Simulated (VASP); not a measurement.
Here is a VASP 6.6.1 calculation.

INCAR

```
SYSTEM = GeCl5
  PREC = Accurate
  ENCUT = 600
  EDIFF = 1E-6
  ISMEAR = 0
  SIGMA = 0.1
  LREAL = .False.
  LASPH = .True.
  NELM = 100
  ALGO = Normal
  ISIF = 3
  LWAVE = .False.
  LCHARG = .False.
  GGA = PE
  IBRION = 2
  NSW = 100
  EDIFFG = -0.01
```

File KPOINTS:

```
regular mesh
0
Gamma
  8 8 8
  0 0 0
```

The input POSCAR:

```
GeCl5
1.0
    0.0000000000      4.0501519719      4.0501519719
    4.0501519719      0.0000000000      4.0501519719
    4.0501519719      4.0501519719      0.0000000000
Ge Cl
1 5
Direct
    0.0000000000      0.0000000000      0.0000000000
    0.2500000000      0.2500000000      0.2500000000
    0.6252569623      0.6252569623      0.6252569623
    0.1242291130      0.6252569623      0.6252569623
    0.6252569623      0.6252569623      0.1242291130
    0.6252569623      0.1242291130      0.6252569623
```

Potentials or basis: VASP PAW PBE potentials, release 64 (Ge_d, Cl).

Command:

```sh
$ cat potpaw_PBE.64/Ge_d/POTCAR potpaw_PBE.64/Cl/POTCAR > POTCAR
$ mpirun -np 1 vasp_std > vasp.out
```

(1) What does it give for the band gap on the k mesh?

(2) Predict the relaxed volume.

(3) What does it give for the relaxed cell?

Answers

(1) zero (an odd number of electrons rules out a gap without spin polarisation).

(2) 22.27 Å³/atom.

(3) a = 5.738 Å, b = 5.738 Å, c = 5.738 Å, α = 60.00°, β = 60.00°, γ = 60.00°.

Caveat: an odd number of electrons without spin polarisation forces a metal; a magnetic or distorted state may lie lower.

Time and hardware: the PBE cell relaxation behind this (6 atoms in its input) took 3.5 min (wall time) on one MPI rank of AMD EPYC 9R45 (Zen 5). The host was shared with other jobs.
